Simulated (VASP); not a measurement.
# Fe4Si (Fmmm) in VASP: notebook

Runs on Fe4Si. Level: PBEsol. Tasks: single point.

Program: VASP 6.6.1. These are calculated values, not measurements. Logs are shortened: lines on timing, memory, paths and dates and some standing lists are left out, and cuts for length are marked.

### Step 1. The cell of the first run

The structure is orthorhombic, space group Fmmm (No. 69). The conventional cell has a = 3.044 Å, b = 4.055 Å, c = 18.933 Å, α = 90.00°, β = 90.00°, γ = 90.00°. Within 3.1 Å of Fe (site symmetry mm2) lie 4 Si at 2.34 to 2.70 Å and 10 Fe at 2.49 to 3.04 Å. Within 3.3 Å of Fe (site symmetry mm2) lie 14 Fe at 2.49 to 3.04 Å. Si (site symmetry mmm) has 8 Fe at 2.34 to 2.70 Å and 6 Si at 2.54 to 3.04 Å within 3.1 Å.

### Step 2. Single point, PBEsol, collinear spin, ferromagnetic start

Input file INCAR:

```
SYSTEM = Fe4Si
PREC = Accurate
ENCUT = 520
EDIFF = 1E-6
ISMEAR = -1
SIGMA = 0.05
LREAL = .FALSE.
LASPH = .TRUE.
NELM = 150
ALGO = Normal
ISIF = 2
LWAVE = .FALSE.
LCHARG = .FALSE.
ISPIN = 2
MAGMOM = 2.25 2.25 2.25 2.25 0
LORBIT = 11
NUPDOWN = 9.0
LMAXMIX = 4
GGA = PS
NBANDS = 30
```

Input file KPOINTS:

```
Automatic mesh
0
G
  9 9 9
  0 0 0
```

Input file POSCAR:

```
Fe4Si
1.0
    0.0000000000      2.0276100000      9.4663410000
    1.5219040000      0.0000000000      9.4663410000
    1.5219040000      2.0276100000      0.0000000000
Fe Si
4 1
Direct
    0.5940690000      0.5940690000      0.4059310000
    0.1979710000      0.1979710000      0.8020290000
    0.8020290000      0.8020290000      0.1979710000
    0.4059310000      0.4059310000      0.5940690000
    0.0000000000      0.0000000000      0.0000000000
```

Potentials or basis: VASP PAW PBE potentials, release 64 (Fe, Si).

Command:

```bash
> cat potpaw_PBE.64/Fe/POTCAR potpaw_PBE.64/Si/POTCAR > POTCAR
> mpirun -np 1 vasp_std > vasp.out
```

OUTCAR:

```text
SYSTEM = Fe4Si
   PREC = Accurate
   ENCUT = 520
   EDIFF = 1E-6
   ISMEAR = -1
   LREAL = .FALSE.
   LASPH = .TRUE.
   NELM = 150
   ISIF = 2
   ISPIN = 2
   LORBIT = 11
   NUPDOWN = 9.0
   GGA = PS

 ion  position               nearest neighbor table
   1  0.594  0.594  0.406-   5 2.34   5 2.34   2 2.49   2 2.49   5 2.70   5 2.70   2 2.83   2 2.83

   2  0.198  0.198  0.802-   1 2.49   1 2.49   3 2.49   3 2.49   1 2.83   1 2.83   3 2.83   3 2.83

   3  0.802  0.802  0.198-   4 2.49   4 2.49   2 2.49   2 2.49   4 2.83   4 2.83   2 2.83   2 2.83

   4  0.406  0.406  0.594-   5 2.34   5 2.34   3 2.49   3 2.49   5 2.70   5 2.70   3 2.83   3 2.83

   5  0.000  0.000  0.000-   1 2.34   1 2.34   4 2.34   4 2.34   4 2.70   1 2.70   1 2.70   4 2.70

  LATTYP: Found a face centered orthorhombic cell.
 ALAT       =     3.0438080000
 B/A-ratio  =     1.3322850850
 C/A-ratio  =     6.2200644719

  Lattice vectors:

 A1 = (   0.0000000000,   2.0276100000,   9.4663410000)
 A2 = (   1.5219040000,   0.0000000000,   9.4663410000)
 A3 = (   1.5219040000,   2.0276100000,   0.0000000000)

Analysis of symmetry for initial positions (statically):
=====================================================================
 Subroutine PRICEL returns:
 Original cell was already a primitive cell.

 Routine SETGRP: Setting up the symmetry group for a
 face centered orthorhombic supercell.

 Subroutine GETGRP returns: Found  8 space group operations
 (whereof  8 operations were pure point group operations)
 out of a pool of  8 trial point group operations.

The static configuration has the point symmetry D_2h.

Analysis of symmetry for dynamics (positions and initial velocities):
=====================================================================
 Subroutine PRICEL returns:
 Original cell was already a primitive cell.

 Routine SETGRP: Setting up the symmetry group for a
 face centered orthorhombic supercell.

 Subroutine GETGRP returns: Found  8 space group operations
 (whereof  8 operations were pure point group operations)
 out of a pool of  8 trial point group operations.

The dynamic configuration has the point symmetry D_2h.

Analysis of structural, dynamic, and magnetic symmetry:
=====================================================================
 Subroutine PRICEL returns:
 Original cell was already a primitive cell.

 Routine SETGRP: Setting up the symmetry group for a
 face centered orthorhombic supercell.

 Subroutine GETGRP returns: Found  8 space group operations
 (whereof  8 operations were pure point group operations)
 out of a pool of  8 trial point group operations.
[... 137 lines left out ...]
   LRPA    =     F    only Hartree local field effects (RPA)
 spin polarized calculation
  energy-cutoff  :      520.00
  volume of cell :       58.42
 maximum number of plane-waves:      1601
   NGX = 35   NGY = 35   NGZ =  9

 number of electron      36.0000007 magnetization       9.0000003

 Free energy of the ion-electron system (eV)
  ---------------------------------------------------
  ext. energy  EPLUGINS =         0.00000000
  ---------------------------------------------------
  free energy    TOTEN  =       -41.79952356 eV

  energy without entropy =      -41.77099461  energy(sigma->0) =      -41.78525908

 E-fermi :   7.1084     XC(G=0): -12.9016

 val. band max:        7.1859954017   @ k =  -0.3333   0.2222  -0.0000
 cond. band min:       7.1142160408   @ k =   0.3333   0.1111   0.0000
 fundamental gap:     -0.0717793609
 Fermi energy:         7.1926121626

 spin component 1

 k-point     1 :       0.0000    0.0000    0.0000
  band No.  band energies     occupation
      1      -6.2989      1.00000
      2      -0.9688      1.00000
      3      -0.4964      1.00000
      4       1.9824      1.00000
      5       2.2451      1.00000
      6       3.4981      1.00000
[... 781 lines left out ...]
     29      17.0606      0.00000
     30      18.4875      0.00000

 [... further k-points ...]

 spin component 2

 k-point     1 :       0.0000    0.0000    0.0000
  band No.  band energies     occupation
      1      -6.3044      1.00000
      2      -0.7514      1.00000
      3      -0.2135      1.00000
      4       2.9126      1.00000
      5       3.1027      1.00000
      6       5.2779      1.00000
[... 781 lines left out ...]
     29      17.0275      0.00000
     30      19.0959      0.00000

 [... further k-points ...]

------------------------ aborting loop because EDIFF is reached ----------------------------------------

  FORCE on cell =-STRESS in cart. coord.  units (eV):
  Direction    XX          YY          ZZ          XY          YZ          ZX
  --------------------------------------------------------------------------------------
  -------------------------------------------------------------------------------------
  Total       -2.7955083     -3.2041767     -2.9364965      0.0000000      0.0000000      0.0000000
  in kB      -76.6633061    -87.8705252    -80.5297294      0.0000000      0.0000000      0.0000000
  external PRESSURE =     -81.6878535 kB  Pullay stress =       0.0000000 kB

 VOLUME and BASIS-vectors are now :
 -----------------------------------------------------------------------------
  energy-cutoff  :      520.00
  volume of cell :       58.42
      direct lattice vectors                 reciprocal lattice vectors
     0.000000000  2.027610000  9.466341000    -0.328535834  0.246595746  0.052818718
     1.521904000  0.000000000  9.466341000     0.328535834 -0.246595746  0.052818718
     1.521904000  2.027610000  0.000000000     0.328535834  0.246595746 -0.052818718

 POSITION                                       TOTAL-FORCE (eV/Angst)
 -----------------------------------------------------------------------------------
      1.52190      2.02761     11.24732         0.000000      0.000000      0.143285
      1.52190      2.02761      3.74812         0.000000      0.000000      0.047554
      1.52190      2.02761     15.18456         0.000000      0.000000     -0.047554
      1.52190      2.02761      7.68536         0.000000      0.000000     -0.143285
      0.00000      0.00000      0.00000         0.000000      0.000000      0.000000
 -----------------------------------------------------------------------------------
    total drift:                               -0.000000     -0.000000      0.000000

  FREE ENERGIE OF THE ION-ELECTRON SYSTEM (eV)
  ---------------------------------------------------
  free  energy   TOTEN  =       -41.7995235586 eV

  energy  without entropy=      -41.7709946074  energy(sigma->0) =      -41.78525908

 total charge

# of ion       s       p       d       tot
------------------------------------------
    1        0.461   0.548   6.346   7.355
    2        0.464   0.492   6.182   7.137
    3        0.464   0.492   6.182   7.137
    4        0.461   0.548   6.346   7.355
    5        0.741   0.901   0.000   1.642
--------------------------------------------------
tot          2.589   2.981  25.056  30.626

 magnetization (x)

# of ion       s       p       d       tot
------------------------------------------
    1       -0.006  -0.016   2.003   1.981
    2       -0.008  -0.045   2.606   2.553
    3       -0.008  -0.045   2.606   2.553
    4       -0.006  -0.016   2.003   1.981
    5       -0.010  -0.046   0.000  -0.056
--------------------------------------------------
tot         -0.037  -0.169   9.218   9.012
```

Run time: 28 min. Hardware: 1 thread of Intel Xeon 8259CL, shared host; peak memory 0.59 GiB.

Results:

| Property | Result |
| --- | --- |
| Free energy | -41.7995 eV |
| Pressure | -8.2 GPa |
| Largest force | 0.143 eV/Å |
| Net moment | 9.00 μB per cell |
| Site moments | Fe +1.98, +2.55 (each value once); Si -0.06 μB |
| Valence electrons inside the program's atomic spheres | Fe 7.36, 7.14 (each value once); Si 1.64 |

Forces on the atoms (eV/Å):
```
Fe   0.000  0.000  0.143
Fe   0.000  0.000  0.048
Fe   0.000  0.000 -0.048
Fe   0.000  0.000 -0.143
Si   0.000  0.000  0.000
```

Caveat: the cell stands under tension; the PAW data sets were made with another functional, which shifts forces and pressure a little; the total moment is fixed, so each spin has its own Fermi level and the state may be an excited one.

### Step 3. Single point, PBEsol

Input file INCAR:

```
ALGO = Normal
EDIFF = 1E-6
ENCUT = 690
GGA = PS
GGA_COMPAT = F
ISIF = 2
ISMEAR = -1
LASPH = T
LCHARG = F
LREAL = F
LWAVE = F
NBANDS = 42
NELM = 120
PREC = Accurate
SIGMA = 0.05
```

Input file KPOINTS:

```
k-points
0
Gamma
  11 11 11
```

POSCAR is that of step 2.

Potentials or basis: VASP PAW PBE potentials, release 64 (Fe_sv, Si).

Command:

```bash
> cat potpaw_PBE.64/Fe_sv/POTCAR potpaw_PBE.64/Si/POTCAR > POTCAR
> mpirun -np 1 vasp_std > vasp.out
```

Wall time 37 min (1 thread of Intel Xeon Platinum 8488C (Sapphire Rapids), shared host); peak memory 0.83 GiB.

It converged, with:

```yaml
Free_energy: -40.4200 eV
Pressure: -25.4 GPa
Largest_force: 0.643 eV/Å
Band_gap_on_the_k_mesh: zero (bands 34 and 35 overlap by 1.20 eV)
```

Forces on the atoms (eV/Å):
```
Fe   0.000  0.000  0.643
Fe   0.000  0.000  0.106
Fe   0.000  0.000 -0.106
Fe   0.000  0.000 -0.643
Si   0.000  0.000  0.000
```

Stress tensor (GPa, compression positive):
```
-15.51   0.00   0.00
  0.00 -30.27   0.00
  0.00   0.00 -30.36
```

Levels at points of the mesh, in eV from the Fermi level:
```csv
k point,band 30,band 31,band 32,band 33,band 34,band 35,band 36,band 37,band 38,band 39
"(0.00, 0.00, 0.00)",-1.05,-0.48,-0.22,-0.14,-0.09,-0.04,-0.04,0.03,0.08,0.13
```

Caveat: the stress differs along the axes, from -30 to -16 GPa; the PAW data sets were made with another functional, which shifts forces and pressure a little; the run has no spin polarisation. Spin polarisation is off, so any magnetic state and its effect on volume and gap are missing.

### Step 4. Single point, PBEsol, collinear spin, ferromagnetic start

This run uses another cell than the first one, of 12.15 Å³/atom.

Input file INCAR:

```
SYSTEM = Fe4Si
ALGO     = Normal         ! electronic algorithm
EDIFF    = 1E-6           ! SCF threshold, eV
ENCUT    = 520            ! plane-wave cutoff, eV
GGA      = PS             ! functional
ISIF     = 2              ! what is computed and relaxed
ISMEAR   = -1             ! smearing method
ISPIN    = 2              ! spin polarisation
LASPH    = .TRUE.         ! aspherical terms in the spheres
LCHARG   = .TRUE.         ! write CHGCAR
LELF     = .TRUE.         ! ELF
LMAXMIX  = 4              ! l up to which the mixer works
LORBIT   = 11             ! projections on sites
LREAL    = .FALSE.        ! projectors in reciprocal space
LVHAR    = .TRUE.       
LWAVE    = .FALSE.        ! write WAVECAR
MAGMOM   = 3 3 3 3 0      ! initial moments
NBANDS   = 30             ! bands
NELM     = 150            ! most SCF steps
PREC     = Accurate       ! precision mode
SIGMA    = 0.05           ! smearing width, eV
```

Input file KPOINTS:

```
k-points
0
G
  11 11 11
  0 0 0
```

Changes to POSCAR since step 3:

```diff
@@ -2,5 +2,5 @@
 1.0
-    0.0000000000      2.0276100000      9.4663410000
-    1.5219040000      0.0000000000      9.4663410000
-    1.5219040000      2.0276100000      0.0000000000
+    0.0000000000      2.0542921388      9.5909124039
+    1.5419313493      0.0000000000      9.5909124039
+    1.5419313493      2.0542921388      0.0000000000
 Fe Si
```

Potentials or basis: VASP PAW PBE potentials, release 64 (Fe, Si).

Command:

```bash
> cat potpaw_PBE.64/Fe/POTCAR potpaw_PBE.64/Si/POTCAR > POTCAR
> mpirun -np 1 vasp_std > vasp.out
```

Wall time 83 min (1 thread of Oxide Virtual Turin-like, shared host); peak memory 0.77 GiB.

It converged, with:

```
Free energy                                           : -41.6403 eV
Pressure                                              : -14.4 GPa
Largest force                                         : 0.053 eV/Å
Net moment                                            : 9.10 μB per cell
Site moments                                          : Fe +2.01, +2.60 (each value once); Si -0.06 μB
Valence electrons inside the program's atomic spheres : Fe 7.27, 7.07 (each value once); Si 1.62
```

Forces in eV/Å, atoms in the order of the input:
```
Fe   0.000  0.000  0.053
Fe   0.000  0.000  0.029
Fe   0.000  0.000 -0.029
Fe   0.000  0.000 -0.053
Si   0.000  0.000  0.000
```

Stress tensor (GPa, compression positive):
```
-14.02   0.00   0.00
  0.00 -14.47   0.00
  0.00   0.00 -14.77
```

Levels at points of the mesh, in eV from the Fermi level:
Spin up:
```
           k point  band 19  band 20  band 21  band 22  band 23  band 24  band 25  band 26  band 27  band 28
(0.00, 0.00, 0.00)    -1.38    -1.30    -1.21    -1.20    -1.14    -0.95    -0.46     6.61     8.49     8.69
```
Spin down:
| k point | band 11 | band 12 | band 13 | band 14 | band 15 | band 16 |
| --- | --- | --- | --- | --- | --- | --- |
| (0.00, 0.00, 0.00) | -0.37 | -0.35 | -0.33 | -0.16 | 0.06 | 0.86 |

Caveat: the cell stands under tension; the PAW data sets were made with another functional, which shifts forces and pressure a little.

### Step 5. Overview

| potentials or basis | spin | fixed moment (μB) | cell | k mesh | cutoff (eV) | gap on the mesh (eV) | pressure (GPa) | moment (μB) | largest force (eV/Å) |
| --- | --- | --- | --- | --- | --- | --- | --- | --- | --- |
| VASP PAW PBE potentials, release 64 (Fe, Si) | collinear, ferromagnetic start | 9.0 | a = 9.681, b = 9.588, c = 2.535 Å, angles 84.5, 80.4, 15.1°, 5 atoms | 9 × 9 × 9 | 520 | - | -8.2 | 9.00 | 0.14 |
| VASP PAW PBE potentials, release 64 (Fe_sv, Si) | off | - | a = 9.681, b = 9.588, c = 2.535 Å, angles 84.5, 80.4, 15.1°, 5 atoms | 11 × 11 × 11 | 690 | none | -25.4 | - | 0.64 |
| VASP PAW PBE potentials, release 64 (Fe, Si) | collinear, ferromagnetic start | - | a = 9.808, b = 9.714, c = 2.569 Å, angles 84.5, 80.4, 15.1°, 5 atoms | 11 × 11 × 11 | 520 | none | -14.4 | 9.10 | 0.05 |

Alike in all rows: task single point; level PBEsol; smearing fermi-dirac 0.05 eV.

Caveats: the PAW data sets were made with another functional, which shifts forces and pressure a little; the cell stands under tension (at least some runs); the total moment is fixed, so each spin has its own Fermi level and the state may be an excited one (at least some runs); the stress differs along the axes, from -30 to -16 GPa (at least some runs).

Total energies depend on the potentials used, so only differences within one code and one set of settings carry meaning.
